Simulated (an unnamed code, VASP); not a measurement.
Two plane-wave programs on Ta2Si2O

File INCAR:

```
PREC = Accurate ; ENCUT = 600
EDIFF = 1E-6 ; ISMEAR = 0
SIGMA = 0.1 ; LREAL = F
LASPH = T ; NELM = 120
ALGO = Normal ; ISIF = 2
LWAVE = F ; LCHARG = T
GGA = RP ; LELF = T
LVHAR = T ; NBANDS = 26
GGA_COMPAT = F
```

File KPOINTS:

```
Automatic mesh
0
Gamma
  12 12 12
```

POSCAR

```
Ta2Si2O
1.0
    1.7037108707      0.9836379298      7.1441137564
   -1.7037108707      0.9836379298      7.1441137564
    0.0000000000     -1.9672758597      7.1441137564
Ta Si O
2 2 1
Direct
    0.7296978391      0.7296978391      0.7296978391
    0.2703021609      0.2703021609      0.2703021609
    0.1372012573      0.1372012573      0.1372012573
    0.8627987427      0.8627987427      0.8627987427
    0.0000000000      0.0000000000      0.0000000000
```

Input for the unnamed code:

```yaml
crystal:
  lattice:
    - [1.7037108707, 0.9836379298, 7.1441137564]
    - [-1.7037108707, 0.9836379298, 7.1441137564]
    - [0.0, -1.9672758597, 7.1441137564]
  atoms:
    - { symbol: Ta, position: [0.7296978391, 0.7296978391, 0.7296978391] }
    - { symbol: Ta, position: [0.2703021609, 0.2703021609, 0.2703021609] }
    - { symbol: Si, position: [0.1372012573, 0.1372012573, 0.1372012573] }
    - { symbol: Si, position: [0.8627987427, 0.8627987427, 0.8627987427] }
    - { symbol: O, position: [0.0, 0.0, 0.0] }
basis:
  ecutwfc: 420
kpoints:
  mp_grid: { grid: [12, 12, 12] }
hamiltonian:
  xc: rpbe
scf:
  occupations: { method: gaussian, width: 0.1 }
output:
  forces: true
  eigenvalues: true
  stress: true
```

Alike in both runs: task single point; functional RPBE; k mesh 12 × 12 × 12; occupations gaussian, width 0.1 eV; no spin polarisation.

|  | VASP | unnamed code |
| --- | --- | --- |
| version | VASP 6.6.1 | unnamed code |
| potentials or method | VASP PAW PBE potentials, release 64 (Ta_pv, Si, O) | scalar-relativistic, plane waves, PAW |
| plane-wave cutoff (eV) | 600 | 420 |
| valence electrons in the cell | 36 | 40 |

The unnamed code gave:

| Property | Result |
| --- | --- |
| gap on the k mesh at the Fermi level (eV) | none |
| pressure (GPa) | 3.2 |
| traceless stress, the component that is largest in VASP (GPa) | 0.28 |
| rms of the force components (eV/Å) | 0.028 |

Problem. What did VASP give for the same quantities?

Solution. gap on the k mesh at the Fermi level (eV): none; pressure (GPa): 3.1; traceless stress, the component that is largest in VASP (GPa): 0.23; rms of the force components (eV/Å): 0.046.

VASP's potentials were made for PBE, not for RPBE. Atom by atom the forces differ by 0.019 eV/Å (rms over components). A gap of «none» marks a metal or a gap that the smearing closes. The functional is the same, so the differences come from potentials, cutoffs and numerics. VASP's potentials hold 36 valence electrons a cell and the unnamed code's 40, so a difference there can come from the potentials and not from the codes.

Neither program's run includes spin-orbit coupling.

How long it took:

|  | unnamed code | VASP |
| --- | --- | --- |
| wall time | 8.4 s | not given |
| run on | 1 thread | 1 core |
| processor | Intel Xeon 6975P-C (Granite Rapids) | virtual AMD Turin |
| launch command | `dft run input.yaml --threads 1 --pin off --max-ram 2560MiB --backend cpu --events-out ev --progress --plain --runs-dir out` | `mpirun -np 1 vasp_std > vasp.out` |

Each run was timed once on a host shared with other jobs, which can slow it. A run may also have computed things that aren't shown. The unnamed code was a development build.
